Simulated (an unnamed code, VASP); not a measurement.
Given: the input of a run of VASP 6.6.1 on AlO2.

The input INCAR:

```
PREC = Accurate
ENCUT = 600
EDIFF = 1E-7
ISMEAR = -1
SIGMA = 0.05
LREAL = F
LASPH = T
NELM = 80
ALGO = Normal
ISIF = 3
LWAVE = F
LCHARG = F
IBRION = 2
NSW = 60
EDIFFG = -0.01
```

File KPOINTS:

```
Automatic mesh
0
Gamma
  9 9 7
```

File POSCAR:

```
AlO2
1.0
    1.4881620000     -5.4028330000      0.0000000000
    1.4881620000      5.4028330000      0.0000000000
    0.0000000000      0.0000000000      3.6466120000
Al O
2 4
Direct
    0.6681330000      0.3318670000      0.7500000000
    0.3318670000      0.6681330000      0.2500000000
    0.0610720000      0.9389280000      0.7500000000
    0.9389280000      0.0610720000      0.2500000000
    0.2941840000      0.7058160000      0.7500000000
    0.7058160000      0.2941840000      0.2500000000
```

Potentials or basis: VASP PAW LDA potentials, release 64 (Al, O).

Command:

```sh
$ cat potpaw_LDA.64/Al/POTCAR potpaw_LDA.64/O/POTCAR > POTCAR
$ mpirun -np 1 vasp_std > vasp.out
```

Question: Set up the same calculation for the unnamed code. Potentials there: unnamed-code PAW.

Answer: As run (the cutoff follows the program's own potentials):

The input input.yaml:

```yaml
crystal:
  lattice:
    - [1.488162, -5.402833, 0.0]
    - [1.488162, 5.402833, 0.0]
    - [0.0, 0.0, 3.646612]
  atoms:
    - { symbol: Al, position: [0.668133, 0.331867, 0.75] }
    - { symbol: Al, position: [0.331867, 0.668133, 0.25] }
    - { symbol: O, position: [0.061072, 0.938928, 0.75] }
    - { symbol: O, position: [0.938928, 0.061072, 0.25] }
    - { symbol: O, position: [0.294184, 0.705816, 0.75] }
    - { symbol: O, position: [0.705816, 0.294184, 0.25] }
hamiltonian:
  xc: lda
  pseudopotentials: { kind: paw }
kpoints:
  mp_grid: { grid: [9, 9, 7] }
scf:
  occupations: { method: fermi_dirac, width: 0.05 }
output:
  forces: true
  stress: true
  eigenvalues: true
relax:
  f_tol: 0.01
  max_steps: 40
  cell: { stress_tol: 0.05 }
```

Potentials or basis: unnamed-code PAW.

Run with:

```console
$ dft run input.yaml --threads 2 --pin off --max-ram 5632MiB --backend cpu --events-out ev --progress --plain --runs-dir out
```

Both were run:

|  | VASP | unnamed code | unnamed code less VASP |
| --- | --- | --- | --- |
| gap on the k mesh at the Fermi level, each at its own relaxed structure (eV) | 1.02 | 1.02 | +0.002 |
| relaxed volume (Å³/atom) | 8.33 | 8.32 | -0.011 |
| relaxed length of the cell vector where the two differ most in proportion (Å) | 3.561 | 3.559 | -0.0022 |

LDA's correlation is that of Perdew and Zunger in VASP and of Perdew and Wang (1992) in the unnamed code.

Noted on the unnamed code's run: Pulay correction over one GPa; odd divisions of the mesh miss points on the zone boundary, where band edges often lie, so the gap on the mesh can be too wide; the plane-wave basis is chosen anew once the cell has moved, so the energies of steps on either side of that aren't comparable.

Run times:

|  | VASP | unnamed code |
| --- | --- | --- |
| wall time | not given | 42 s |
| run on | 1 core | 2 threads |
| processor | Intel Xeon Platinum 8124M (Skylake/Cascade Lake) | AMD EPYC 7R43 (Zen 3) |
| launch command | `mpirun -np 1 vasp_std > vasp.out` | `dft run input.yaml --threads 2 --pin off --max-ram 5632MiB --backend cpu --events-out ev --progress --plain --runs-dir out` |

Each run was timed once on a shared host, so it is rough. The unnamed code's time covers its whole relaxation, of 14 steps. The unnamed code was a development build. These times show the scale of the cost.
